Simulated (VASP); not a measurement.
# Al4FeCo3 (P4/mmm) in VASP: notebook

The runs below take Al4FeCo3 through single point, with PBE.

Everything below comes from runs of VASP 6.6.1. Logs are shortened: lines on timing, memory, paths and dates and some standing lists are left out, and cuts for length are marked.

## Step 1: The cell of the first run

Symmetry: P4/mmm, No. 123, tetragonal system. Conventional cell: a = 4.115 Å, b = 4.115 Å, c = 5.823 Å, α = 90.00°, β = 90.00°, γ = 90.00°. Al (site symmetry 2mm) has 2 Fe at 2.51 Å and 6 Co at 2.51 to 2.53 Å and 6 Al at 2.88 to 2.95 Å within 3.3 Å. Fe (site symmetry 4/mmm) has 8 Al at 2.51 Å and 6 Co at 2.91 Å within 3.3 Å. Within 3.3 Å of Co (site symmetry 4/mmm) lie 8 Al at 2.53 Å and 4 Co at 2.91 Å and 2 Fe at 2.91 Å. Within 3.3 Å of Co (site symmetry 4/mmm) lie 8 Al at 2.53 Å and 6 Co at 2.91 Å. Co (site symmetry 4/mmm) has 8 Al at 2.51 Å and 4 Fe at 2.91 Å and 2 Co at 2.91 Å within 3.3 Å.

## Step 2: Single point, PBE (12.33 Å³/atom)

Input file INCAR:

```
  PREC = Accurate
  ENCUT = 520
  EDIFF = 1E-7
  ISMEAR = 0
  SIGMA = 0.1
  LREAL = False
  LASPH = True
  NELM = 80
  ALGO = Fast
  ISIF = 2
  LWAVE = False
  LCHARG = False
  GGA = PE
  NBANDS = 34
```

Input file KPOINTS:

```
regular mesh
0
Gamma
  10 10 8
```

Input file POSCAR:

```
Al4FeCo3
1.0
    4.1153785942      0.0000000000      0.0000000000
    0.0000000000      4.1153785942      0.0000000000
    0.0000000000      0.0000000000      5.8230779413
Al Fe Co
4 1 3
Direct
    0.0000000000      0.5000000000      0.7470570822
    0.0000000000      0.5000000000      0.2529429178
    0.5000000000      0.0000000000      0.7470570822
    0.5000000000      0.0000000000      0.2529429178
    0.0000000000      0.0000000000      0.5000000000
    0.0000000000      0.0000000000      0.0000000000
    0.5000000000      0.5000000000      0.0000000000
    0.5000000000      0.5000000000      0.5000000000
```

Potentials or basis: VASP PAW PBE potentials, release 64 (Al, Fe, Co).

The run is started by

```sh
cat potpaw_PBE.64/Al/POTCAR potpaw_PBE.64/Fe/POTCAR potpaw_PBE.64/Co/POTCAR > POTCAR
mpirun -np 1 vasp_std > vasp.out
```

OUTCAR:

```text
PREC = Accurate
   ENCUT = 520
   EDIFF = 1E-7
   ISMEAR = 0
   LREAL = False
   LASPH = True
   NELM = 80
   ISIF = 2
   GGA = PE

 ion  position               nearest neighbor table
   1  0.000  0.500  0.747-   5 2.51   8 2.51   5 2.51   8 2.51   7 2.53   6 2.53   7 2.53   6 2.53
                             2 2.88   3 2.91   3 2.91   3 2.91   3 2.91   2 2.95
   2  0.000  0.500  0.253-   5 2.51   8 2.51   5 2.51   8 2.51   7 2.53   6 2.53   7 2.53   6 2.53
                             1 2.88   4 2.91   4 2.91   4 2.91   4 2.91   1 2.95
   3  0.500  0.000  0.747-   5 2.51   8 2.51   8 2.51   5 2.51   7 2.53   7 2.53   6 2.53   6 2.53
                             4 2.88   1 2.91   1 2.91   1 2.91   1 2.91   4 2.95
   4  0.500  0.000  0.253-   5 2.51   8 2.51   8 2.51   5 2.51   7 2.53   7 2.53   6 2.53   6 2.53
                             3 2.88   2 2.91   2 2.91   2 2.91   2 2.91   3 2.95
   5  0.000  0.000  0.500-   1 2.51   2 2.51   3 2.51   4 2.51   1 2.51   2 2.51   3 2.51   4 2.51
                             8 2.91   8 2.91   8 2.91   8 2.91   6 2.91   6 2.91
   6  0.000  0.000  0.000-   1 2.53   2 2.53   3 2.53   4 2.53   1 2.53   2 2.53   3 2.53   4 2.53
                             7 2.91   7 2.91   7 2.91   7 2.91   5 2.91   5 2.91
   7  0.500  0.500  0.000-   1 2.53   2 2.53   3 2.53   4 2.53   3 2.53   4 2.53   1 2.53   2 2.53
                             6 2.91   6 2.91   6 2.91   6 2.91   8 2.91   8 2.91
   8  0.500  0.500  0.500-   1 2.51   2 2.51   3 2.51   4 2.51   3 2.51   4 2.51   1 2.51   2 2.51
                             5 2.91   5 2.91   5 2.91   5 2.91   7 2.91   7 2.91

  LATTYP: Found a simple tetragonal cell.
 ALAT       =     4.1153785942
 C/A-ratio  =     1.4149555887

  Lattice vectors:

 A1 = (   4.1153785942,   0.0000000000,   0.0000000000)
 A2 = (   0.0000000000,   4.1153785942,   0.0000000000)
 A3 = (   0.0000000000,   0.0000000000,   5.8230779413)

Analysis of symmetry for initial positions (statically):
=====================================================================
 Subroutine PRICEL returns:
 Original cell was already a primitive cell.

 Routine SETGRP: Setting up the symmetry group for a
 simple tetragonal supercell.

 Subroutine GETGRP returns: Found 16 space group operations
 (whereof 16 operations were pure point group operations)
 out of a pool of 16 trial point group operations.

The static configuration has the point symmetry D_4h.

Analysis of symmetry for dynamics (positions and initial velocities):
=====================================================================
 Subroutine PRICEL returns:
 Original cell was already a primitive cell.

 Routine SETGRP: Setting up the symmetry group for a
 simple tetragonal supercell.

 Subroutine GETGRP returns: Found 16 space group operations
 (whereof 16 operations were pure point group operations)
 out of a pool of 16 trial point group operations.

The dynamic configuration has the point symmetry D_4h.

 Subroutine INISYM returns: Found 16 space group operations
 (whereof 16 operations are pure point group operations),
 and found     1 'primitive' translations

----------------------------------------------------------------------------------------

                                     Primitive cell

  volume of cell :      98.6216

  direct lattice vectors                    reciprocal lattice vectors
     4.115378594  0.000000000  0.000000000     0.242991010  0.000000000  0.000000000
     0.000000000  4.115378594  0.000000000     0.000000000  0.242991010  0.000000000
     0.000000000  0.000000000  5.823077941     0.000000000  0.000000000  0.171730485

  length of vectors
     4.115378594  4.115378594  5.823077941     0.242991010  0.242991010  0.171730485

  position of ions in fractional coordinates (direct lattice)
     0.000000000  0.500000000  0.747057082
     0.000000000  0.500000000  0.252942918
     0.500000000  0.000000000  0.747057082
     0.500000000  0.000000000  0.252942918
     0.000000000  0.000000000  0.500000000
     0.000000000  0.000000000  0.000000000
     0.500000000  0.500000000  0.000000000
     0.500000000  0.500000000  0.500000000

  ion indices of the primitive-cell ions
   primitive index   ion index
                 1           1
                 2           2
                 3           3
                 4           4
                 5           5
                 6           6
                 7           7
                 8           8

----------------------------------------------------------------------------------------

 KPOINTS: regular mesh

Automatic generation of k-mesh.
 Grid dimensions read from file:
 generate k-points for:   10   10    8

 Generating k-lattice:

  Cartesian coordinates                     Fractional coordinates (reciprocal lattice)
     0.024299101  0.000000000  0.000000000     0.100000000  0.000000000  0.000000000
     0.000000000  0.024299101  0.000000000     0.000000000  0.100000000  0.000000000
     0.000000000  0.000000000  0.021466311     0.000000000  0.000000000  0.125000000

  Length of vectors
     0.024299101  0.024299101  0.021466311

  Shift w.r.t. Gamma in fractional coordinates (k-lattice)
     0.000000000  0.000000000  0.000000000

 Subroutine IBZKPT returns following result:
 ===========================================

 Found    105 irreducible k-points:

 Following reciprocal coordinates:
            Coordinates               Weight
  0.000000  0.000000  0.000000      1.000000
  0.100000  0.000000  0.000000      4.000000
  0.200000  0.000000  0.000000      4.000000
  0.300000  0.000000  0.000000      4.000000
  0.400000  0.000000  0.000000      4.000000
  0.500000  0.000000  0.000000      2.000000
[... 16 lines left out ...]
  0.100000  0.000000  0.125000      8.000000
  0.200000  0.000000  0.125000      8.000000
 [... further k-points ...]
   k-points           NKPTS =    105   k-points in BZ     NKDIM =    105   number of bands    NBANDS=     34
   number of dos      NEDOS =    301   number of ions     NIONS =      8
   total plane-waves  NPLWV =  49152
   dimension x,y,z NGX =    32 NGY =   32 NGZ =   48
   dimension x,y,z NGXF=    64 NGYF=   64 NGZF=   96
   ions per type =               4   1   3
   NGX,Y,Z   is equivalent  to a cutoff of  12.93, 12.93, 13.70 a.u.
   NGXF,Y,Z  is equivalent  to a cutoff of  25.85, 25.85, 27.41 a.u.
 SYSTEM =  unknown system
   PREC   = accura    normal or accurate (medium, high low for compatibility)
   ISTART =      0    job   : 0-new  1-cont  2-samecut
   ICHARG =      2    charge: 1-file 2-atom 10-const
   ISPIN  =      1    spin polarized calculation?
   LNONCOLLINEAR =      F non collinear calculations
   LSORBIT =      F    spin-orbit coupling
   LASPH  =      T    aspherical Exc in radial PAW
   ENCUT  =  520.0 eV  38.22 Ry    6.18 a.u.   7.65  7.65 10.83*2*pi/ulx,y,z
   NELM   =     80;   NELMIN=  2; NELMDL= -5     # of ELM steps
   EDIFF  = 0.1E-06   stopping-criterion for ELM
   LREAL  =      F    real-space projection
   EDIFFG = 0.1E-05   stopping-criterion for IOM
   NSW    =      0    number of steps for IOM
   IBRION =     -1    ionic relax: 0-MD 1-quasi-New 2-CG
   NFREE  =      0    steps in history (QN), initial steepest desc. (CG)
   ISIF   =      2    stress and relaxation
   ISYM   =      2    0-nonsym 1-usesym 2-fastsym
   POTIM  = 0.5000    time-step for ionic-motion
   TEBEG  =    0.0;   TEEND  =   0.0 temperature during run
   PSTRESS=    0.0 pullay stress
   NELECT =      47.0000    total number of electrons
   NUPDOWN=      -1.0000    fix difference up-down
   EMIN   =  10.00;   EMAX   =-10.00  energy-range for DOS
   EFERMI =   0.00;   METHOD = LEGACY
   ISMEAR =     0;   SIGMA  =   0.10  broadening in eV -4-tet -1-fermi 0-gaus
   EFERMI_NEDOS =   21; number of points for ismear=-14 and -15
   IALGO  =     68    algorithm
   IMIX   =      4    mixing-type and parameters
     AMIX     =   0.40;   BMIX     =  1.00
     AMIX_MAG =   1.60;   BMIX_MAG =  1.00
  volume/ion in A,a.u.               =      12.33        83.19
  Fermi-wavevector in a.u.,A,eV,Ry     =   1.278743  2.416475 22.248036  1.635185
  Thomas-Fermi vector in A             =   2.411269
   LORBIT       =      0    0 simple, 1 ext, 2 COOP (PROOUT), +10 PAW based schemes
   GGA     = PE    functional components
   LHFCALC =     F    Hartree Fock is set to
   AEXX    =    0.0000 exact exchange contribution
   IVDW    =     0    specifies the selected vdW correction
   LEPSILON=     F    determine dielectric tensor
   LRPA    =     F    only Hartree local field effects (RPA)
 non-spin polarized calculation
 RMM-DIIS sequential band-by-band and
 Gauss-broadening in eV      SIGMA  =   0.10
  energy-cutoff  :      520.00
  volume of cell :       98.62
 maximum number of plane-waves:      2701
 NGX is ok and might be reduce to    32
   NGX = 15   NGY = 15   NGZ = 21

 number of electron      47.0000011 magnetization

 Free energy of the ion-electron system (eV)
  ---------------------------------------------------
  ext. energy  EPLUGINS =         0.00000000
  ---------------------------------------------------
  free energy    TOTEN  =       -48.57706493 eV

  energy without entropy =      -48.56246548  energy(sigma->0) =      -48.56976520

 E-fermi :   9.0031     XC(G=0): -11.9625

 val. band max:        8.9962607870   @ k =   0.1000   0.0000   0.1250
 cond. band min:       9.0041354261   @ k =   0.5000   0.0000   0.0000
 fundamental gap:      0.0078746392
 Fermi energy:         9.0031393857

 k-point     1 :       0.0000    0.0000    0.0000
  band No.  band energies     occupation
      1      -1.3167      2.00000
      2       2.7456      2.00000
      3       3.0309      2.00000
      4       4.3189      2.00000
      5       5.6649      2.00000
      6       5.6649      2.00000
[... 26 lines left out ...]
     33      14.9799      0.00000
     34      15.0040      0.00000

 k-point     2 :       0.1000    0.0000    0.0000
  band No.  band energies     occupation
      1      -1.2259      2.00000
      2       2.8007      2.00000
      3       3.1215      2.00000
      4       4.1741      2.00000
      5       5.5675      2.00000
      6       5.6959      2.00000
[... 26 lines left out ...]
     33      14.5005      0.00000
     34      14.7041      0.00000

 k-point     3 :       0.2000    0.0000    0.0000
  band No.  band energies     occupation
      1      -0.9552      2.00000
      2       2.9637      2.00000
      3       3.3889      2.00000
      4       3.6068      2.00000
      5       5.2970      2.00000
      6       5.7425      2.00000
[... 26 lines left out ...]
     33      14.0542      0.00000
     34      14.5266      0.00000

 k-point     4 :       0.3000    0.0000    0.0000
  band No.  band energies     occupation
      1      -0.5094      2.00000
      2       2.7070      2.00000
      3       3.2277      2.00000
      4       3.8227      2.00000
      5       4.9062      2.00000
      6       5.7680      2.00000
[... 26 lines left out ...]
     33      14.6405      0.00000
     34      15.2056      0.00000

 k-point     5 :       0.4000    0.0000    0.0000
  band No.  band energies     occupation
      1       0.1019      2.00000
      2       1.7507      2.00000
      3       3.5795      2.00000
      4       4.3888      2.00000
      5       4.4557      2.00000
      6       5.5412      2.00000
[... 621 lines left out ...]
 k-point    22 :       0.0000    0.0000    0.1250
  band No.  band energies     occupation
      1      -1.2458      2.00000
      2       1.9640      2.00000
      3       3.8569      2.00000
      4       4.3605      2.00000
      5       5.6009      2.00000
      6       5.6896      2.00000
[... 26 lines left out ...]
     33      14.9478      0.00000
     34      15.0849      0.00000

 k-point    23 :       0.1000    0.0000    0.1250
  band No.  band energies     occupation
      1      -1.1553      2.00000
      2       2.0393      2.00000
      3       3.9255      2.00000
      4       4.2157      2.00000
      5       5.4801      2.00000
      6       5.7343      2.00000
[... 26 lines left out ...]
     33      14.5862      0.00000
     34      14.8676      0.00000

 k-point    24 :       0.2000    0.0000    0.1250
  band No.  band energies     occupation
      1      -0.8852      2.00000
      2       2.2610      2.00000
      3       3.6521      2.00000
      4       4.1299      2.00000
      5       5.1725      2.00000
      6       5.7889      2.00000
[... 26 lines left out ...]
     33      14.0503      0.00000
     34      14.8981      0.00000

 [... further k-points ...]
[... 5 lines left out ...]
  --------------------------------------------------------------------------------------
  -------------------------------------------------------------------------------------
  Total       -5.7123504     -5.7123504     -5.7117945      0.0000000      0.0000000     -0.0000000
  in kB      -92.8011223    -92.8011223    -92.7920910      0.0000000      0.0000000     -0.0000000
  external PRESSURE =     -92.7981119 kB  Pullay stress =       0.0000000 kB

 VOLUME and BASIS-vectors are now :
 -----------------------------------------------------------------------------
  energy-cutoff  :      520.00
  volume of cell :       98.62
      direct lattice vectors                 reciprocal lattice vectors
     4.115378594  0.000000000  0.000000000     0.242991010  0.000000000  0.000000000
     0.000000000  4.115378594  0.000000000     0.000000000  0.242991010  0.000000000
     0.000000000  0.000000000  5.823077941     0.000000000  0.000000000  0.171730485

 POSITION                                       TOTAL-FORCE (eV/Angst)
 -----------------------------------------------------------------------------------
      0.00000      2.05769      4.35017         0.000000      0.000000     -0.002205
      0.00000      2.05769      1.47291         0.000000      0.000000      0.002205
      2.05769      0.00000      4.35017        -0.000000     -0.000000     -0.002205
      2.05769      0.00000      1.47291        -0.000000     -0.000000      0.002205
      0.00000      0.00000      2.91154         0.000000     -0.000000      0.000000
      0.00000      0.00000      0.00000         0.000000     -0.000000      0.000000
      2.05769      2.05769      0.00000         0.000000     -0.000000      0.000000
      2.05769      2.05769      2.91154         0.000000     -0.000000      0.000000
 -----------------------------------------------------------------------------------
    total drift:                                0.000000     -0.000000     -0.000000

  FREE ENERGIE OF THE ION-ELECTRON SYSTEM (eV)
  ---------------------------------------------------
  free  energy   TOTEN  =       -48.5770649286 eV

  energy  without entropy=      -48.5624654800  energy(sigma->0) =      -48.56976520
```

It took 12 min on 1 thread of Intel Xeon 8259CL, shared host; peak memory 0.45 GiB.

What came out:

```yaml
Free_energy: -48.5771 eV
Pressure: -9.3 GPa
Band_gap_on_the_k_mesh: zero (an odd number of electrons rules out a gap without spin polarisation)
```

Forces in eV/Å, atoms in the order of the input:
```
Al   0.000  0.000 -0.002
Al   0.000  0.000  0.002
Al   0.000  0.000 -0.002
Al   0.000  0.000  0.002
Fe   0.000  0.000  0.000
Co   0.000  0.000  0.000
Co   0.000  0.000  0.000
Co   0.000  0.000  0.000
```

Caveat: the cell stands under tension; the run has no spin polarisation.

## Step 3: Single point, PBE (12.79 Å³/atom)

This run uses another cell than the first one, of 12.79 Å³/atom.

Input file INCAR:

```
SYSTEM = Al4FeCo3
PREC = Accurate ; ENCUT = 520
EDIFF = 1E-6 ; ISMEAR = 0
SIGMA = 0.1 ; LREAL = .FALSE.
LASPH = .TRUE. ; NELM = 100
ALGO = Fast ; ISIF = 2
LWAVE = .FALSE. ; LCHARG = .TRUE.
GGA = PE ; LELF = .TRUE.
LVHAR = .TRUE. ; NBANDS = 34
```

Input file KPOINTS:

```
regular mesh
0
G
  10 10 8
  0 0 0
```

Input file POSCAR:

```
Al4FeCo3
1.0
    4.1664356466      0.0000000000      0.0000000000
    0.0000000000      4.1664356466      0.0000000000
    0.0000000000      0.0000000000      5.8956223304
Al Fe Co
4 1 3
Direct
    0.0000000000      0.5000000000      0.7468724285
    0.0000000000      0.5000000000      0.2531275715
    0.5000000000      0.0000000000      0.7468724285
    0.5000000000      0.0000000000      0.2531275715
    0.0000000000      0.0000000000      0.5000000000
    0.0000000000      0.0000000000      0.0000000000
    0.5000000000      0.5000000000      0.0000000000
    0.5000000000      0.5000000000      0.5000000000
```

Potentials or basis: VASP PAW PBE potentials, release 64 (Al, Fe, Co).

The run is started by

```sh
cat potpaw_PBE.64/Al/POTCAR potpaw_PBE.64/Fe/POTCAR potpaw_PBE.64/Co/POTCAR > POTCAR
mpirun -np 1 vasp_std > vasp.out
```

It took 11 min on 1 thread of Intel Xeon 8259CL, shared host; peak memory 0.46 GiB.

Results (log left out):

* Free energy: -48.3050 eV
* Pressure: -14.0 GPa
* Largest force: 0.004 eV/Å
* Band gap on the k mesh: zero (an odd number of electrons rules out a gap without spin polarisation)

Forces on the atoms (eV/Å):
```
Al   0.000  0.000 -0.004
Al   0.000  0.000  0.004
Al   0.000  0.000 -0.004
Al   0.000  0.000  0.004
Fe   0.000  0.000  0.000
Co   0.000  0.000  0.000
Co   0.000  0.000  0.000
Co   0.000  0.000  0.000
```

Levels at points of the mesh, in eV from the Fermi level:
| k point | band 21 | band 22 | band 23 | band 24 | band 25 | band 26 | band 27 | band 28 |
| --- | --- | --- | --- | --- | --- | --- | --- | --- |
| (0.00, 0.00, 0.00) | -0.12 | 0.03 | 0.16 | 0.45 | 0.64 | 2.60 | 2.73 | 2.73 |
| (0.50, 0.00, 0.00) | -0.71 | -0.47 | -0.27 | 0.00 | 0.45 | 0.81 | 1.82 | 2.01 |
| (0.50, 0.50, 0.00) | -0.92 | -0.63 | -0.18 | -0.18 | 0.07 | 0.21 | 0.61 | 0.68 |
| (0.00, 0.00, 0.50) | 0.03 | 0.45 | 0.50 | 0.50 | 0.70 | 0.70 | 1.59 | 1.79 |
| (0.50, 0.00, 0.50) | -0.88 | -0.86 | -0.85 | -0.65 | 2.99 | 2.99 | 3.04 | 3.05 |
| (0.50, 0.50, 0.50) | -0.75 | -0.66 | -0.41 | -0.41 | 0.31 | 0.32 | 0.64 | 0.82 |

Caveat: the cell stands under tension; the run has no spin polarisation.
